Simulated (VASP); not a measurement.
# Au (Cmcm) in VASP: vibrations by perturbation theory with PBEsol

Aim: the vibrations by perturbation theory of Au with PBEsol.

Program: VASP 6.6.1. These are calculated values, not measurements. Logs are shortened: lines on timing, memory, paths and dates and some standing lists are left out, and cuts for length are marked.

**1. The cell of the first run**

Symmetry: Cmcm, No. 63, orthorhombic system. The conventional cell has a = 2.823 Å, b = 5.112 Å, c = 4.893 Å, α = 90.00°, β = 90.00°, γ = 90.00°. Au (site symmetry m2m) has 12 Au at 2.82 to 2.97 Å within 3.7 Å.

**2. Vibrations by perturbation theory, PBEsol**

The input, INCAR:

```
PREC     = Accurate       # precision mode
ENCUT    = 500            # plane-wave cutoff, eV
EDIFF    = 1E-8           # SCF threshold, eV
ISMEAR   = -1             # smearing method
SIGMA    = 0.1            # smearing width, eV
LREAL    = F              # projectors in reciprocal space
LASPH    = T              # aspherical terms in the spheres
NELM     = 120            # most SCF steps
ALGO     = Normal         # electronic algorithm
ISIF     = 2              # what is computed and relaxed
LWAVE    = F              # write WAVECAR
LCHARG   = T              # write CHGCAR
GGA      = PS             # functional
IBRION   = 8              # ionic algorithm
NSW      = 1              # ionic steps
GGA_COMPAT= F
```

The input, KPOINTS:

```
regular mesh
0
Gamma
  6 6 3
```

The input, POSCAR:

```
Au
1.0
    1.4113100000     -2.5559330000      0.0000000000
    1.4113100000      2.5559330000      0.0000000000
    0.0000000000      0.0000000000      4.8931700000
Au
2
Direct
    0.6653280000      0.3346720000      0.2500000000
    0.3346720000      0.6653280000      0.7500000000
```

Potentials or basis: VASP PAW PBE potentials, release 64 (Au).

Launch:

```console
> cat potpaw_PBE.64/Au/POTCAR > POTCAR
> mpirun -np 1 vasp_std > vasp.out
```

OUTCAR:

```text
PREC = Accurate
   ENCUT = 500
   EDIFF = 1E-8
   ISMEAR = -1
   LREAL = F
   LASPH = T
   NELM = 120
   ISIF = 2
   GGA = PS
   IBRION = 8
   NSW = 1

 ion  position               nearest neighbor table
   1  0.665  0.335  0.250-   2 2.95   2 2.95   2 2.95   2 2.95   2 2.97   2 2.97
   2  0.335  0.665  0.750-   1 2.95   1 2.95   1 2.95   1 2.95   1 2.97   1 2.97

  LATTYP: Found a base centered orthorhombic cell.
 ALAT       =     2.8226200000
 B/A-ratio  =     1.8110358461
 C/A-ratio  =     1.7335560578

  Lattice vectors:

 A1 = (   1.4113100000,  -2.5559330000,   0.0000000000)
 A2 = (   1.4113100000,   2.5559330000,   0.0000000000)
 A3 = (   0.0000000000,   0.0000000000,   4.8931700000)

Analysis of symmetry for initial positions (statically):
=====================================================================
 Subroutine PRICEL returns:
 Original cell was already a primitive cell.

 Routine SETGRP: Setting up the symmetry group for a
 base centered orthorhombic supercell.

 Subroutine GETGRP returns: Found  8 space group operations
 (whereof  4 operations were pure point group operations)
 out of a pool of  8 trial point group operations.

The static configuration has the point symmetry C_2h.
 The point group associated with its full space group is D_2h.

Analysis of symmetry for dynamics (positions and initial velocities):
=====================================================================
 Subroutine PRICEL returns:
 Original cell was already a primitive cell.

 Routine SETGRP: Setting up the symmetry group for a
 base centered orthorhombic supercell.

 Subroutine GETGRP returns: Found  8 space group operations
 (whereof  4 operations were pure point group operations)
 out of a pool of  8 trial point group operations.

The dynamic configuration has the point symmetry C_2h.
 The point group associated with its full space group is D_2h.

 Subroutine INISYM returns: Found  8 space group operations
 (whereof  4 operations are pure point group operations),
 and found     1 'primitive' translations

----------------------------------------------------------------------------------------

                                     Primitive cell

  volume of cell :      35.3014

  direct lattice vectors                    reciprocal lattice vectors
     1.411310000 -2.555933000  0.000000000     0.354280775 -0.195623281  0.000000000
     1.411310000  2.555933000  0.000000000     0.354280775  0.195623281  0.000000000
     0.000000000  0.000000000  4.893170000     0.000000000  0.000000000  0.204366495

  length of vectors
     2.919689952  2.919689952  4.893170000     0.404701539  0.404701539  0.204366495

  position of ions in fractional coordinates (direct lattice)
     0.665328000  0.334672000  0.250000000
     0.334672000  0.665328000  0.750000000

  ion indices of the primitive-cell ions
   primitive index   ion index
                 1           1
                 2           2

----------------------------------------------------------------------------------------

 KPOINTS: regular mesh

Automatic generation of k-mesh.
 Grid dimensions read from file:
 generate k-points for:    6    6    3

 Generating k-lattice:

  Cartesian coordinates                     Fractional coordinates (reciprocal lattice)
     0.059046796 -0.032603880  0.000000000     0.166666667  0.000000000  0.000000000
[... 103 lines left out ...]
  ext. energy  EPLUGINS =         0.00000000
  ---------------------------------------------------
  free energy    TOTEN  =        -7.69164833 eV

  energy without entropy =       -7.64237241  energy(sigma->0) =       -7.66701037

 E-fermi :   8.6591     XC(G=0): -12.6769

 val. band max:        8.6312101251   @ k =   0.3333  -0.0000   0.3333
 cond. band min:       8.7212080819   @ k =   0.5000   0.3333   0.3333
 fundamental gap:      0.0899979568
 Fermi energy:         8.6590691194

 k-point     1 :       0.0000    0.0000    0.0000
  band No.  band energies     occupation
      1      -0.8550      2.00000
      2       1.5427      2.00000
      3       3.9552      2.00000
      4       3.9765      2.00000
      5       4.3215      2.00000
      6       4.5651      2.00000
      7       4.8169      2.00000
      8       5.2441      2.00000
      9       5.3902      2.00000
     10       6.5399      2.00000
     11       6.5914      2.00000
     12       7.6094      1.99994
     13      11.0872      0.00000
     14      23.1993      0.00000
[... 401 lines left out ...]
      2       2.7542      2.00000
      3       3.0790      2.00000
      4       3.5567      2.00000
      5       4.1973      2.00000
      6       4.9354      2.00000
      7       5.2559      2.00000
      8       5.7396      2.00000
      9       6.3211      2.00000
     10       6.9352      2.00000
     11       8.7212      0.69893
     12      10.7025      0.00000
     13      12.9029      0.00000
     14      15.2086      0.00000
     15      18.0737      0.00000

 [... further k-points ...]

------------------------ aborting loop because EDIFF is reached ----------------------------------------

  FORCE on cell =-STRESS in cart. coord.  units (eV):
  Direction    XX          YY          ZZ          XY          YZ          ZX
  --------------------------------------------------------------------------------------
  -------------------------------------------------------------------------------------
  Total       -1.6955033     -1.0044980     -0.5249816      0.0000000      0.0000000      0.0000000
  in kB      -76.9514924    -45.5897761    -23.8266208      0.0000000      0.0000000      0.0000000
  external PRESSURE =     -48.7892964 kB  Pullay stress =       0.0000000 kB

 VOLUME and BASIS-vectors are now :
 -----------------------------------------------------------------------------
  energy-cutoff  :      500.00
  volume of cell :       35.30
      direct lattice vectors                 reciprocal lattice vectors
     1.411310000 -2.555933000  0.000000000     0.354280775 -0.195623281  0.000000000
     1.411310000  2.555933000  0.000000000     0.354280775  0.195623281  0.000000000
     0.000000000  0.000000000  4.893170000     0.000000000  0.000000000  0.204366495

 POSITION                                       TOTAL-FORCE (eV/Angst)
 -----------------------------------------------------------------------------------
      1.41131     -0.84513      1.22329         0.000000     -0.001805      0.000000
      1.41131      0.84513      3.66988         0.000000      0.001805      0.000000
 -----------------------------------------------------------------------------------
    total drift:                                0.000000      0.000000     -0.000000

  FREE ENERGIE OF THE ION-ELECTRON SYSTEM (eV)
  ---------------------------------------------------
  free  energy   TOTEN  =        -7.6916483309 eV

  energy  without entropy=       -7.6423724123  energy(sigma->0) =       -7.66701037

[... ionic steps 2 to 3 ...]

--------------------------------------- Ionic step        4  -------------------------------------------

------------------------ aborting loop because EDIFF is reached ----------------------------------------

--------------------------------------- Ionic step        5  -------------------------------------------

------------------------ aborting loop because EDIFF is reached ----------------------------------------

--------------------------------------- Ionic step        6  -------------------------------------------

 Free energy of the ion-electron system (eV)
  ---------------------------------------------------
  ---------------------------------------------------
  free energy    TOTEN  =        -0.31469570 eV

  energy without entropy =       -0.31469570

------------------------ aborting loop because EDIFF is reached ----------------------------------------

 INTERNAL STRAIN TENSOR  FOR ION    1  DIRECTION 3   (eV/Angst):
 -----------------------------------------------------------------------------
    -0.00115  0.00000  0.00000
     0.00000 -0.00095  0.10194
     0.00000  0.03868  0.00891

 INTERNAL STRAIN TENSOR FOR ION    2 for displacements in x,y,z  (eV/Angst):
          X           Y           Z          XY          YZ          ZX
  --------------------------------------------------------------------------------
  x     0.00000     0.00000     0.00000     0.19502     0.00000     0.00000
  y    -0.16012     0.21617     0.27845     0.00000     0.00000     0.00000
  z     0.00000     0.00000     0.00000     0.00000    -0.03868     0.00000

 SECOND DERIVATIVES (NOT SYMMETRIZED)
 ------------------------------------
               1X          1Y          1Z          2X          2Y          2Z
  1X    -0.065793    0.000000    0.000000    0.065793    0.000000    0.000000
  1Y     0.000000   -0.259811    0.000000    0.000000    0.259811    0.000000
  1Z     0.000000    0.000000   -5.533187    0.000000    0.000000    5.533187
  2X     0.065793    0.000000    0.000000   -0.065793    0.000000    0.000000
  2Y     0.000000    0.259811    0.000000    0.000000   -0.259811    0.000000
  2Z     0.000000    0.000000    5.533187    0.000000    0.000000   -5.533187

 Eigenvectors and eigenvalues of the dynamical matrix
 ----------------------------------------------------

   1 f  =    3.705593 THz    23.282930 2PiTHz  123.605289 cm-1    15.325096 meV
             X         Y         Z           dx          dy          dz
      1.411310 -0.845135  1.223292     0.000000    0.000000   -0.707107
      1.411310  0.845135  3.669877     0.000000    0.000000    0.707107
[... 16 lines left out ...]
   5 f  =    0.000000 THz     0.000000 2PiTHz    0.000000 cm-1     0.000000 meV
             X         Y         Z           dx          dy          dz
      1.411310 -0.845135  1.223292     0.000000    0.000000    0.707107
      1.411310  0.845135  3.669877     0.000000    0.000000    0.707107

   6 f/i=    0.000000 THz     0.000000 2PiTHz    0.000000 cm-1     0.000000 meV
             X         Y         Z           dx          dy          dz
      1.411310 -0.845135  1.223292     0.000000   -0.707107    0.000000
      1.411310  0.845135  3.669877     0.000000   -0.707107    0.000000

--------------------------------------------------------------------------------------------------------

 ELASTIC MODULI CONTR FROM IONIC RELAXATION (kBar)
 Direction    XX          YY          ZZ          XY          YZ          ZX
 --------------------------------------------------------------------------------
 XX          -4.4789      6.0466      7.7886      0.0000     -0.0000      0.0000
 YY           6.0466     -8.1629    -10.5147      0.0000      0.0000      0.0000
 ZZ           7.7886    -10.5147    -13.5441      0.0000      0.0000      0.0000
 XY           0.0000      0.0000      0.0000    -26.2370      0.0000      0.0000
 YZ          -0.0000      0.0000      0.0000      0.0000     -0.0123      0.0000
 ZX           0.0000      0.0000      0.0000      0.0000      0.0000      0.0000
 --------------------------------------------------------------------------------
```

It took 3.4 min on 1 thread of Intel Xeon 8259CL, shared host; peak memory 0.2 GiB.

Results:

- Highest phonon frequency at Γ: 124 cm⁻¹

Phonon frequencies in cm⁻¹ (negative: imaginary):
```csv
q point,frequencies
"(0.000, 0.000, 0.000)",0 0 0 13 27 124
```

Caveat: the k points lie up to 0.43 Å⁻¹ apart; the cell stands under pressure or tension, which shifts response properties; the PAW data sets were made with another functional, which shifts forces and pressure a little; spin-orbit coupling is left out, which moves the levels of the heavy elements.
